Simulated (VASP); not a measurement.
Runs of VASP 6.6.1 on ZrS. The structure is that of space group Fm-3m (No. 225), or close to it. The cells are those of the table. 

| cell | gap on the mesh (eV) | pressure (GPa) |
| --- | --- | --- |
| a = 3.520 Å, angles 57.3°, 2 atoms | none | 38.0 |
| a = 3.717 Å, angles 60.0°, 2 atoms | none | -6.7 |
| a = 3.381 Å, angles 62.7°, 2 atoms | none | 38.0 |
| a = 3.519 Å, angles 60.0°, 2 atoms | none | 21.6 |
| a = 3.587 Å, angles 60.0°, 2 atoms | none | 9.3 |
| a = 3.839 Å, angles 60.0°, 2 atoms | none | (a) |
| a = 3.447 Å, angles 60.0°, 2 atoms | none | 38.0 |
| a = 3.779 Å, angles 60.0°, 2 atoms | none | (b) |

Alike in all rows: task single point; level PBEsol; potentials or basis VASP PAW PBE potentials, release 64 (Zr_sv, S); no spin polarisation; k mesh 16 × 16 × 16; cutoff (eV) 520; smearing gaussian 0.15 eV.

Task: Fill in the values left out.

Result: (a) -15.6; (b) -11.9.

Caveats: the PAW data sets were made with another functional, which shifts forces and pressure a little; the cell stands under pressure (at least some runs); the cell stands under tension (at least some runs).

A k mesh can miss the band edges, and the runs leave out spin-orbit coupling on Zr.

A gap of «none» marks levels without a gap at the run's occupations.

Run times: 8 timed runs behind this (PBEsol single point; inputs of 2 atoms) took 63 s to 3.6 min of wall time each (median 90 s), on one MPI rank of Intel Xeon Platinum 8259CL (Skylake/Cascade Lake). Launch command: `mpirun -np 1 vasp_std > vasp.out`. The hosts were shared, so the times are rough.
